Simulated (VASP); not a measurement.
Runs of VASP 6.6.1 on Rh. The structure is that of space group Fm-3m (No. 225), or close to it. The cells are those of the table. 

```csv
cell,gap on the mesh (eV),pressure (GPa)
"a = 2.676, b = 2.676, c = 2.662 Å, angles 60.2, 60.2, 59.7°, 1 atom",none,-6.1
"a = 2.716 Å, angles 58.7°, 1 atom",none,-11.2
"a = 2.716, b = 2.716, c = 2.689 Å, angles 60.3, 60.3, 59.3°, 1 atom",none,-16.5
"a = 2.676, b = 2.676, c = 2.689 Å, angles 59.8, 59.8, 60.3°, 1 atom",none,(b)
"a = 2.703, b = 2.703, c = 2.689 Å, angles 60.2, 60.2, 59.7°, 1 atom",none,(a)
```

Alike in all rows: task electric field gradients; level LDA; potentials or basis VASP PAW LDA potentials, release 64 (Rh_pv); no spin polarisation; k mesh 16 × 16 × 16; cutoff (eV) 400; smearing fermi-dirac 0.03 eV.

Problem. Estimate the missing entries.

Solution. (a) -14.1; (b) -8.9.

Caveats: the cell stands under tension.

A k mesh can miss the band edges, and the runs leave out spin-orbit coupling on Rh.

A gap of «none» marks levels without a gap at the run's occupations.

Timing: 5 timed runs behind this needed 40 to 75 s of wall time each (median 41 s), on one MPI rank of Intel Xeon (Emerald Rapids) or Intel Xeon 8481C. Launch command: `mpirun -np 1 vasp_std > vasp.out`. The hosts were shared with other jobs, which can slow a run.
